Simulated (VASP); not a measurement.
# N2 in VASP: single point with PBE+D3(BJ)

Aim: the single point of N2 with PBE+D3(BJ).

All numbers are computed with VASP 6.6.1; they aren't measurements. Logs are shortened: lines on timing, memory, paths and dates and some standing lists are left out, and cuts for length are marked.

## (1) The cell of the first run

The cell holds a molecule in a box, 2 atoms: a = 15.000 Å, b = 15.500 Å, c = 16.000 Å, α = 90.00°, β = 90.00°, γ = 90.00°.

## (2) Single point, PBE+D3(BJ)

INCAR

```
PREC = Accurate
ENCUT = 1000
EDIFF = 1E-6
ISMEAR = 0
SIGMA = 0.005
LREAL = F
LASPH = T
NELM = 120
ALGO = Normal
ISIF = 2
LWAVE = F
LCHARG = F
GGA = PE
IVDW = 12
ISYM = 0
NBANDS = 12
GGA_COMPAT = F
NELMDL = -8
```

KPOINTS

```
regular mesh
0
Gamma
  1 1 1
```

POSCAR

```
N
1.0
   15.0000000000      0.0000000000      0.0000000000
    0.0000000000     15.5000000000      0.0000000000
    0.0000000000      0.0000000000     16.0000000000
N
2
Direct
    0.5018589499      0.4990148468      0.4656156137
    0.4981410501      0.5009851532      0.5343843863
```

Potentials or basis: VASP PAW PBE potentials, release 64 (N_h).

Run with:

```sh
$ cat potpaw_PBE.64/N_h/POTCAR > POTCAR
$ mpirun -np 1 vasp_gam > vasp.out
```

OUTCAR:

```text
PREC = Accurate
   ENCUT = 1000
   EDIFF = 1E-6
   ISMEAR = 0
   LREAL = F
   LASPH = T
   NELM = 120
   ISIF = 2
   GGA = PE
   IVDW = 12
   ISYM = 0
   NELMDL = -8
 IVDW          = 12

 ion  position               nearest neighbor table
   1  0.502  0.499  0.466-   2 1.10
   2  0.498  0.501  0.534-   1 1.10

IMPORTANT INFORMATION: All symmetrisations will be switched off!
NOSYMM: (Re-)initialisation of all symmetry stuff for point group C_1.

----------------------------------------------------------------------------------------

                                     Primitive cell

  volume of cell :    3720.0000

  direct lattice vectors                    reciprocal lattice vectors
    15.000000000  0.000000000  0.000000000     0.066666667  0.000000000  0.000000000
     0.000000000 15.500000000  0.000000000     0.000000000  0.064516129  0.000000000
     0.000000000  0.000000000 16.000000000     0.000000000  0.000000000  0.062500000

  length of vectors
    15.000000000 15.500000000 16.000000000     0.066666667  0.064516129  0.062500000

  position of ions in fractional coordinates (direct lattice)
     0.501858950  0.499014847  0.465615614
     0.498141050  0.500985153  0.534384386

  ion indices of the primitive-cell ions
   primitive index   ion index
                 1           1
                 2           2

----------------------------------------------------------------------------------------

 KPOINTS: regular mesh

Automatic generation of k-mesh.
 Grid dimensions read from file:
 generate k-points for:    1    1    1

 Generating k-lattice:

  Cartesian coordinates                     Fractional coordinates (reciprocal lattice)
     0.066666667  0.000000000  0.000000000     1.000000000  0.000000000  0.000000000
     0.000000000  0.064516129  0.000000000     0.000000000  1.000000000  0.000000000
     0.000000000  0.000000000  0.062500000     0.000000000  0.000000000  1.000000000

  Length of vectors
     0.066666667  0.064516129  0.062500000

  Shift w.r.t. Gamma in fractional coordinates (k-lattice)
     0.000000000  0.000000000  0.000000000

 Subroutine IBZKPT returns following result:
 ===========================================

 Found      1 irreducible k-points:

 Following reciprocal coordinates:
            Coordinates               Weight
  0.000000  0.000000  0.000000      1.000000
   k-points           NKPTS =      1   k-points in BZ     NKDIM =      1   number of bands    NBANDS=     12
   number of dos      NEDOS =    301   number of ions     NIONS =      2
   total plane-waves  NPLWV = ******
   dimension x,y,z NGX =   160 NGY =  160 NGZ =  168
   dimension x,y,z NGXF=   320 NGYF=  320 NGZF=  336
   ions per type =               2
   NGX,Y,Z   is equivalent  to a cutoff of  17.73, 17.16, 17.46 a.u.
   NGXF,Y,Z  is equivalent  to a cutoff of  35.47, 34.32, 34.91 a.u.
 SYSTEM =  unknown system
   PREC   = accura    normal or accurate (medium, high low for compatibility)
   ISTART =      0    job   : 0-new  1-cont  2-samecut
   ICHARG =      2    charge: 1-file 2-atom 10-const
   ISPIN  =      1    spin polarized calculation?
   LNONCOLLINEAR =      F non collinear calculations
   LSORBIT =      F    spin-orbit coupling
   LASPH  =      T    aspherical Exc in radial PAW
   ENCUT  = 1000.0 eV  73.50 Ry    8.57 a.u.  38.68 39.97 41.25*2*pi/ulx,y,z
   NELM   =    120;   NELMIN=  2; NELMDL= -8     # of ELM steps
   EDIFF  = 0.1E-05   stopping-criterion for ELM
   LREAL  =      F    real-space projection
   EDIFFG = 0.1E-04   stopping-criterion for IOM
   NSW    =      0    number of steps for IOM
   IBRION =     -1    ionic relax: 0-MD 1-quasi-New 2-CG
   NFREE  =      0    steps in history (QN), initial steepest desc. (CG)
   ISIF   =      2    stress and relaxation
   ISYM   =      0    0-nonsym 1-usesym 2-fastsym
   POTIM  = 0.5000    time-step for ionic-motion
   TEBEG  =    0.0;   TEEND  =   0.0 temperature during run
   PSTRESS=    0.0 pullay stress
   NELECT =      10.0000    total number of electrons
   NUPDOWN=      -1.0000    fix difference up-down
   EMIN   =  10.00;   EMAX   =-10.00  energy-range for DOS
   EFERMI =   0.00;   METHOD = LEGACY
   ISMEAR =     0;   SIGMA  =   0.01  broadening in eV -4-tet -1-fermi 0-gaus
   EFERMI_NEDOS =   21; number of points for ismear=-14 and -15
   IALGO  =     38    algorithm
   IMIX   =      4    mixing-type and parameters
     AMIX     =   0.40;   BMIX     =  1.00
     AMIX_MAG =   1.60;   BMIX_MAG =  1.00
  volume/ion in A,a.u.               =    1860.00     12551.90
  Fermi-wavevector in a.u.,A,eV,Ry     =   0.227629  0.430156  0.704984  0.051815
  Thomas-Fermi vector in A             =   1.017343
   LORBIT       =      0    0 simple, 1 ext, 2 COOP (PROOUT), +10 PAW based schemes
   GGA     = PE    functional components
   LHFCALC =     F    Hartree Fock is set to
   AEXX    =    0.0000 exact exchange contribution
   IVDW    =    12    specifies the selected vdW correction
   LEPSILON=     F    determine dielectric tensor
   LRPA    =     F    only Hartree local field effects (RPA)
 non-spin polarized calculation
 Gauss-broadening in eV      SIGMA  =   0.01
  energy-cutoff  :     1000.00
  volume of cell :     3720.00
 maximum number of plane-waves:    133573
 NGX is ok and might be reduce to   160

 number of electron      10.0000000 magnetization

 Free energy of the ion-electron system (eV)
  ---------------------------------------------------
  ext. energy  EPLUGINS =         0.00000000
  ---------------------------------------------------
  free energy    TOTEN  =       -16.82159789 eV

  energy without entropy =      -16.82159789  energy(sigma->0) =      -16.82159789

 E-fermi : -10.1638     XC(G=0):  -0.1810

 val. band max:      -10.2083284772   @ k =   0.0000   0.0000   0.0000
 cond. band min:      -1.9566128302   @ k =   0.0000   0.0000   0.0000
 fundamental gap:      8.2517156470
 Fermi energy:       -10.1637510803

 k-point     1 :       0.0000    0.0000    0.0000
  band No.  band energies     occupation
      1     -28.1628      2.00000
      2     -13.4926      2.00000
      3     -11.5536      2.00000
      4     -11.5536      2.00000
      5     -10.2083      2.00000
      6      -1.9566      0.00000
      7      -1.9566      0.00000
      8      -0.1224      0.00000
      9       0.3836      0.00000
     10       0.4910      0.00000
     11       0.5121      0.00000
     12       0.6088      0.00000

------------------------ aborting loop because EDIFF is reached ----------------------------------------

 Edisp (eV)   -0.01180

 E8    (eV) :    -0.0035

  FORCE on cell =-STRESS in cart. coord.  units (eV):
  Direction    XX          YY          ZZ          XY          YZ          ZX
  --------------------------------------------------------------------------------------
  -------------------------------------------------------------------------------------
  Total      -0.01232    -0.01254     0.06638    -0.00010     0.00219    -0.00399
  in kB      -0.00530    -0.00540     0.02859    -0.00004     0.00094    -0.00172
  external pressure =        0.01 kB  Pullay stress =        0.00 kB

 VOLUME and BASIS-vectors are now :
 -----------------------------------------------------------------------------
  energy-cutoff  :     1000.00
  volume of cell :     3720.00
      direct lattice vectors                 reciprocal lattice vectors
    15.000000000  0.000000000  0.000000000     0.066666667  0.000000000  0.000000000
     0.000000000 15.500000000  0.000000000     0.000000000  0.064516129  0.000000000
     0.000000000  0.000000000 16.000000000     0.000000000  0.000000000  0.062500000

 POSITION                                       TOTAL-FORCE (eV/Angst)
 -----------------------------------------------------------------------------------
      7.52788      7.73473      7.44985         0.003611     -0.001936     -0.071530
      7.47212      7.76527      8.55015        -0.003611      0.001936      0.071530
 -----------------------------------------------------------------------------------
    total drift:                               -0.000001      0.000000      0.000004

  FREE ENERGIE OF THE ION-ELECTRON SYSTEM (eV)
  ---------------------------------------------------
  free  energy   TOTEN  =       -16.8334013211 eV

  energy  without entropy=      -16.8334013211  energy(sigma->0) =      -16.83340132
```

Run time: 13 min. Hardware: 1 thread of Intel Xeon Platinum 8259CL at 2.50GHz (Skylake/Cascade Lake), shared host; peak memory 5.1 GiB.

Results:

- Free energy: -16.8334 eV
- Largest force: 0.072 eV/Å
- Gap between the frontier levels: 8.25 eV
- Dispersion energy per atom: -0.006 eV

Forces in eV/Å, atoms in the order of the input:
```
N    0.004 -0.002 -0.072
N   -0.004  0.002  0.072
```
